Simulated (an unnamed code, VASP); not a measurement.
## BP in VASP and in the unnamed code

```
CELL_PARAMETERS angstrom
2.95405 0.00000 0.00000
0.00000 2.95405 0.00000
0.00000 0.00000 2.95405
ATOMIC_POSITIONS crystal
B 0.50000 0.50000 0.50000
P 0.00000 0.00000 0.00000
```

Change from the starting cell: species swapped into the HfTc type (Pm-3m, No. 221).

Alike in both runs: task relaxation of cell and atoms; functional PBE; k mesh 6 × 6 × 6; occupations gaussian, width 0.1 eV; no spin polarisation.

|  | VASP | unnamed code |
| --- | --- | --- |
| version | VASP 6.6.1 | unnamed code |
| potentials or method | VASP PAW PBE potentials, release 64 (B, P), cutoff 600 eV | scalar-relativistic, plane waves, PAW |
| valence electrons in the cell | 8 | 8 |

|  | VASP | unnamed code | unnamed code less VASP |
| --- | --- | --- | --- |
| gap on the k mesh at the Fermi level, each at its own relaxed structure (eV) | none | none | - |
| relaxed volume (Å³/atom) | 10.19 | 10.21 | +0.023 |
| relaxed cell length with the largest relative difference (Å) | 2.731 | 2.733 | +0.0021 |

A gap of «none» marks a metal or a gap that the smearing closes.

Noted on VASP's run: the volume moved by over 15 %; too few bands were computed for a metal, which touches its energy and stress.

Run times:

- unnamed code: 3.9 s of wall time on 1 thread of an Intel Xeon Platinum 8259CL (Skylake/Cascade Lake), started by `dft run input.yaml --threads 1 --pin off --max-ram 2048MiB --backend cpu --events-out ev --progress --plain --runs-dir out`.

Each time is that of a single run on a shared host, so it is rough. The unnamed code's time covers its whole relaxation, of 6 steps. The unnamed code was a development build. These times show the scale of the cost.
